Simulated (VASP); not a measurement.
Input of a VASP 6.6.1 run:

Contents of POSCAR:

```
Cd16Se15
1.0
    8.6000000000      0.0000000000      0.0000000000
   -4.3000000000      7.4478184726      0.0000000000
    0.0000000000      0.0000000000     14.0400000000
Cd Se
16 15
Direct
    0.1666666667      0.3333333333     -0.0369971216
    0.1666666667      0.3333333333      0.5080863777
    0.1561512198      0.8280756099     -0.0031453780
    0.1729104774      0.8364552387      0.5054680451
    0.6719243901      0.3438487802     -0.0031453780
    0.6635447613      0.3270895226      0.5054680451
    0.6719243901      0.8280756099     -0.0031453780
    0.6635447613      0.8364552387      0.5054680451
    0.3606583697      0.1393416303      0.2591747129
    0.3343353709      0.1656646291      0.7534427586
    0.3606583697      0.7213167395      0.2591747129
    0.3343353709      0.6686707418      0.7534427586
    0.7786832605      0.1393416303      0.2591747129
    0.8313292582      0.1656646291      0.7534427586
    0.8333333333      0.6666666667      0.2725220835
    0.8333333333      0.6666666667      0.7406137560
    0.1666666667      0.3333333333      0.6941908895
    0.1509765700      0.8254882850      0.1860881711
    0.1708819183      0.8354409592      0.6912122540
    0.6745117150      0.3490234300      0.1860881711
    0.6645590408      0.3291180817      0.6912122540
    0.6745117150      0.8254882850      0.1860881711
    0.6645590408      0.8354409592      0.6912122540
    0.3313336841      0.1686663159      0.4390588203
    0.3368617974      0.1631382026      0.9436449690
    0.3313336841      0.6626673682      0.4390588203
    0.3368617974      0.6737235949      0.9436449690
    0.8373326318      0.1686663159      0.4390588203
    0.8262764051      0.1631382026      0.9436449690
    0.8333333333      0.6666666667      0.4538475895
    0.8333333333      0.6666666667      0.9304033667
```

The input INCAR.step1:

```
  PREC = Accurate
  ENCUT = 520
  ISMEAR = -1
  SIGMA = 0.01
  LREAL = Auto
  LASPH = T
  NELM = 80
  NELECT = 280.0
  NBANDS = 162
  GGA = PE
  ALGO = Normal
  EDIFF = 1E-4
  LWAVE = T
  LCHARG = F
  LUSENCCL = F
```

The input INCAR.step2:

```
  PREC = Accurate
  ENCUT = 520
  EDIFF = 1E-8
  ISMEAR = -1
  SIGMA = 0.01
  LREAL = Auto
  LASPH = T
  NELM = 80
  ALGO = Normal
  ISIF = 2
  LWAVE = F
  LCHARG = F
  METAGGA = R2SCAN
  LMIXTAU = T
  LEFG = T
  NELECT = 280.0
  NBANDS = 162
  ISTART = 1
  LUSENCCL = F
```

The input KPOINTS:

```
regular mesh
0
Gamma
  3 3 2
```

Potentials or basis: VASP PAW PBE potentials, release 64 (Cd, Se).

The run is started by

```sh
$ cat potpaw_PBE.64/Cd/POTCAR potpaw_PBE.64/Se/POTCAR > POTCAR
$ cp INCAR.step1 INCAR
$ mpirun -np 1 vasp_std > vasp.out
$ cp INCAR.step2 INCAR
$ mpirun -np 1 vasp_std > vasp.out
```

Problem. What does it give for the largest force?

Solution. 0.089 eV/Å.

Electric field gradients, principal values (V/Å²):
| atom | least | middle | greatest (by size) |
| --- | --- | --- | --- |
| 1 Cd | -123.514 | -123.517 | 247.030 |
| 2 Cd | 15.010 | 15.014 | -30.024 |
| 3 Cd | -2.673 | -36.804 | 39.477 |
| 4 Cd | 7.361 | 9.836 | -17.197 |
| 5 Cd | -2.673 | -36.804 | 39.477 |
| 6 Cd | 7.361 | 9.836 | -17.197 |
| 7 Cd | -2.672 | -36.805 | 39.477 |
| 8 Cd | 7.357 | 9.841 | -17.198 |
| 9 Cd | -117.851 | -123.770 | 241.621 |
| 10 Cd | -7.220 | -15.788 | 23.008 |
| 11 Cd | -117.852 | -123.770 | 241.622 |
| 12 Cd | -7.217 | -15.791 | 23.008 |
| 13 Cd | -117.852 | -123.770 | 241.622 |
| 14 Cd | -7.217 | -15.791 | 23.008 |
| 15 Cd | 41.039 | 41.041 | -82.081 |
| 16 Cd | -23.131 | -23.134 | 46.265 |
| 17 Se | -20.304 | -20.305 | 40.609 |
| 18 Se | 22.659 | 46.745 | -69.404 |
| 19 Se | -5.298 | -5.930 | 11.228 |
| 20 Se | 22.659 | 46.745 | -69.404 |
| 21 Se | -5.298 | -5.930 | 11.228 |
| 22 Se | 22.659 | 46.746 | -69.404 |
| 23 Se | -5.298 | -5.930 | 11.228 |
| 24 Se | -20.722 | -50.503 | 71.224 |
| 25 Se | -14.729 | -29.456 | 44.184 |
| 26 Se | -20.722 | -50.502 | 71.224 |
| 27 Se | -14.728 | -29.456 | 44.184 |
| 28 Se | -20.722 | -50.502 | 71.224 |
| 29 Se | -14.728 | -29.456 | 44.184 |
| 30 Se | -16.736 | -16.736 | 33.472 |
| 31 Se | 7.471 | 7.472 | -14.943 |

Caveat: the cell carries a net charge on a neutralising background, which shifts energy and pressure; the cell differs from its parent crystal (atoms taken out); without QUAD_EFG the Cq values of the log hold for a quadrupole moment of 1 mb, not for the nuclei; the PAW data sets were made with another functional, which shifts forces and pressure a little.

The VASP run behind this (31 atoms in its input) needed 7.6 min of wall time on one NVIDIA H100 GPU, with one MPI rank of AMD EPYC 7R13 (Zen 3). The host and GPU were shared with other jobs, which can slow a run.
